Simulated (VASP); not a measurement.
Set up this calculation in VASP 6.6.1, as the native input.

```yaml
Task: single point
Functional: r2SCAN
Potentials_or_basis: VASP PAW PBE potentials, release 64 (N_h)
Cutoff: 1460 eV
k_mesh: 6 × 6 × 6
Occupations: gaussian, width 0.01 eV
Spin: no spin polarisation
Dipole_correction: no
Further_INCAR_settings: ALGO = Normal; EDIFF = 1e-06; NBANDS = 30
```

Crystal: N.

```
N
1.0
     5.47765    0.00000    0.00000
     0.00000    5.47765    0.00000
     0.00000    0.00000    5.47765
N
8
Direct
  0.05761 0.05761 0.05761
  0.44239 0.94239 0.55761
  0.55761 0.44239 0.94239
  0.94239 0.55761 0.44239
  0.94239 0.94239 0.94239
  0.55761 0.05761 0.44239
  0.44239 0.55761 0.05761
  0.05761 0.44239 0.55761
```

These files were run (other wordings do the same):

POSCAR

```
N
1.0
    5.4776496753      0.0000000000      0.0000000000
    0.0000000000      5.4776496753      0.0000000000
    0.0000000000      0.0000000000      5.4776496753
N
8
Direct
    0.0576092872      0.0576092872      0.0576092872
    0.4423907128      0.9423907128      0.5576092872
    0.5576092872      0.4423907128      0.9423907128
    0.9423907128      0.5576092872      0.4423907128
    0.9423907128      0.9423907128      0.9423907128
    0.5576092872      0.0576092872      0.4423907128
    0.4423907128      0.5576092872      0.0576092872
    0.0576092872      0.4423907128      0.5576092872
```

INCAR.step1

```
SYSTEM = N
  PREC = Accurate
  ENCUT = 1460
  ISMEAR = 0
  SIGMA = 0.01
  LREAL = .FALSE.
  LASPH = .TRUE.
  NELM = 120
  NBANDS = 30
  GGA = PE
  ALGO = Normal
  EDIFF = 1E-5
  LWAVE = .TRUE.
  LCHARG = .FALSE.
  GGA_COMPAT = .FALSE.
```

INCAR.step2

```
SYSTEM = N
  PREC = Accurate
  ENCUT = 1460
  EDIFF = 1E-6
  ISMEAR = 0
  SIGMA = 0.01
  LREAL = .FALSE.
  LASPH = .TRUE.
  NELM = 120
  ALGO = Normal
  ISIF = 2
  LWAVE = .FALSE.
  LCHARG = .TRUE.
  METAGGA = R2SCAN
  LMIXTAU = .TRUE.
  LELF = .TRUE.
  LVHAR = .TRUE.
  NBANDS = 30
  ISTART = 1
  GGA_COMPAT = .FALSE.
```

KPOINTS

```
Automatic mesh
0
G
  6 6 6
  0 0 0
```

Potentials or basis: VASP PAW PBE potentials, release 64 (N_h).

Launch:

```console
$ cat potpaw_PBE.64/N_h/POTCAR > POTCAR
$ cp INCAR.step1 INCAR
$ mpirun -np 1 vasp_std > vasp.out
$ cp INCAR.step2 INCAR
$ mpirun -np 1 vasp_std > vasp.out
```

Results of the run:

- Pressure: 0.2 GPa
- Largest force: 0.079 eV/Å
- Band gap on the k mesh: 8.03 eV (least direct gap 8.06 eV)

Caveat: the PAW data sets were made with another functional, which shifts forces and pressure a little.

It took 15 min on 1 thread of Intel(R) Xeon(R) 6975P-C (Granite Rapids), with other jobs on the host, peak memory 1 GiB.
